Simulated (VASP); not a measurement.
Input of a VASP 6.6.1 run:

File INCAR:

```
SYSTEM = MoW
ALGO = Normal
DIPOL = 0.5 0.5 0.489
EDIFF = 1E-6
ENCUT = 400
GGA = PE
GGA_COMPAT = .FALSE.
IDIPOL = 3
ISIF = 2
ISMEAR = 1
LASPH = .TRUE.
LCHARG = .FALSE.
LDIPOL = .TRUE.
LREAL = .FALSE.
LWAVE = .FALSE.
NBANDS = 66
NELM = 120
NELMDL = -8
PREC = Accurate
SIGMA = 0.1
```

KPOINTS

```
k-points
0
G
  9 9 1
  0 0 0
```

The input POSCAR:

```
MoW
1.0
    2.7571790179      0.0000000004      0.0000000000
   -0.9190597059      2.5994932956      0.0000000000
    0.0000000000      0.0000000000     28.5070089583
W Mo
4 4
Direct
    0.0000000000      0.0000000000      0.2104745541
    0.5000000000      0.5000000000      0.2869705371
    0.0000000000      0.0000000000      0.3660306796
    0.5000000000      0.5000000000      0.4444893378
    0.5000000000      0.5000000000      0.5360422540
    0.0000000000      0.0000000000      0.6132093639
    0.5000000000      0.5000000000      0.6915788089
    0.0000000000      0.0000000000      0.7656604704
```

Potentials or basis: VASP PAW PBE potentials, release 64 (W_sv, Mo_sv).

Run with:

```bash
$ cat potpaw_PBE.64/W_sv/POTCAR potpaw_PBE.64/Mo_sv/POTCAR > POTCAR
$ mpirun -np 1 vasp_std > vasp.out
```

(1) Predict the largest force.

(2) Predict the band gap on the k mesh.

Answers

(1) 0.038 eV/Å.

(2) zero (bands 56 and 57 overlap by 1.84 eV).

Caveat: spin-orbit coupling is left out, which moves the levels of the heavy elements.

The PBE single point behind this (8 atoms in its input) took 15 min of wall time on one MPI rank of Intel Xeon 8259CL. The host was shared with other jobs, which can slow a run.
